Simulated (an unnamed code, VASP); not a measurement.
**YN: VASP beside the unnamed code**

Contents of POSCAR:

```
YN
1.0
    0.0000000000      2.6655298886      2.6655298886
    2.6655298886      0.0000000000      2.6655298886
    2.6655298886      2.6655298886      0.0000000000
Y N
1 1
Direct
    0.0000000000      0.0000000000      0.0000000000
    0.2500000000      0.2500000000      0.2500000000
```

Contents of INCAR.step1:

```
SYSTEM = YN
PREC = Accurate
ENCUT = 520
EDIFF = 1E-5
ISMEAR = -1
SIGMA = 0.05
LREAL = .False.
LASPH = .True.
NELM = 120
ALGO = Normal
ISIF = 2
LWAVE = .True.
LCHARG = .False.
GGA = PE
NBANDS = 15
GGA_COMPAT = .False.
```

Contents of INCAR.step2:

```
SYSTEM = YN
PREC = Accurate
ENCUT = 520
EDIFF = 1E-6
ISMEAR = -1
SIGMA = 0.05
LREAL = .False.
LASPH = .True.
NELM = 120
ALGO = Normal
ISIF = 2
LWAVE = .False.
LCHARG = .False.
GGA = PE
LHFCALC = .True.
AEXX = 0.25
PRECFOCK = Normal
ISTART = 1
NBANDS = 15
GGA_COMPAT = .False.
```

KPOINTS

```
Automatic mesh
0
Gamma
  6 6 6
  0 0 0
```

File input:

```
crystal:
  lattice:
    - [0.0, 2.6655298886, 2.6655298886]
    - [2.6655298886, 0.0, 2.6655298886]
    - [2.6655298886, 2.6655298886, 0.0]
  atoms:
    - { symbol: "Y", position: [0.0, 0.0, 0.0] }
    - { symbol: "N", position: [0.25, 0.25, 0.25] }
hamiltonian:
  xc: pbe0
  pseudopotentials: { kind: paw }
kpoints:
  mp_grid: { grid: [6, 6, 6] }
scf:
  occupations: { method: fermi_dirac, width: 0.05 }
output:
  forces: true
  stress: true
  eigenvalues: true
```

Alike in both runs: task single point; functional PBE0; k mesh 6 × 6 × 6; occupations fermi-dirac, width 0.05 eV; no spin polarisation.

```csv
,VASP,unnamed code
version,VASP 6.6.1,unnamed code
potentials or method,"VASP PAW PBE potentials, release 64 (Y_sv, N)",unnamed-code PAW
plane-wave cutoff (eV),520,420
valence electrons in the cell,16,16
```

```tsv
	VASP	unnamed code	unnamed code less VASP
gap on the k mesh at the Fermi level (eV)	3.64	3.64	+0.004
least direct gap on the mesh (eV)	3.98	3.97	-0.008
pressure (GPa)	-5.1	-4.8	+0.27
```

How long it took:

|  | VASP | unnamed code |
| --- | --- | --- |
| wall time | not given | 9.7 s |
| run on | 1 core | 2 threads |
| processor | AMD EPYC 7R13 (Zen 3) | AMD EPYC 7R13 (Zen 3) |
| GPUs | none | 1 NVIDIA H100 GPU |
| launch command | `mpirun -np 1 vasp_std > vasp.out` | not recorded |

Each run was timed once on a host shared with other jobs, which can slow it. A run may also have computed things that aren't shown. The unnamed code was a development build. These times show the scale of the cost.
